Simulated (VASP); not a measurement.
NaI, 6 atoms in the cell. Symmetry: P6/mmm, No. 191, hexagonal system. Conventional cell: a = 7.504 Å, b = 7.504 Å, c = 4.582 Å, α = 90.00°, β = 90.00°, γ = 120.00°. Na (site symmetry mmm) has 6 I at 3.15 to 3.75 Å and 4 Na at 3.75 Å within 4.1 Å. Within 5.0 Å of I (site symmetry 6/mmm) lie 6 Na at 3.75 Å and 14 I at 4.58 to 4.90 Å. I (site symmetry -6m2) has 6 Na at 3.15 Å within 4.1 Å. 

| Quantity | Value |
| --- | --- |
| Program | VASP 6.6.1 |
| Task | single point |
| Functional | PBE |
| Potentials or basis | VASP PAW PBE potentials, release 64 (Na_pv, I) |
| Cutoff | 520 eV |
| k mesh | 6 × 6 × 6 |
| Occupations | gaussian, width 0.02 eV |
| Spin | no spin polarisation |
| Dipole correction | no |
| Further INCAR settings | ALGO = Normal; EDIFF = 1e-06; NBANDS = 30 |

Potentials or basis: VASP PAW PBE potentials, release 64 (Na_pv, I).

Run with:

```console
$ cat potpaw_PBE.64/Na_pv/POTCAR potpaw_PBE.64/I/POTCAR > POTCAR
$ mpirun -np 1 vasp_std > vasp.out
```

Hardware: 1 thread of Intel(R) Xeon(R) 6975P-C (Granite Rapids), on a shared host.

Estimate the wall time of this run.

Wall time 3.5 min on 1 thread of Intel(R) Xeon(R) 6975P-C (Granite Rapids) (shared host), peak memory 0.39 GiB. Counts: scf iterations 14, k points 28.
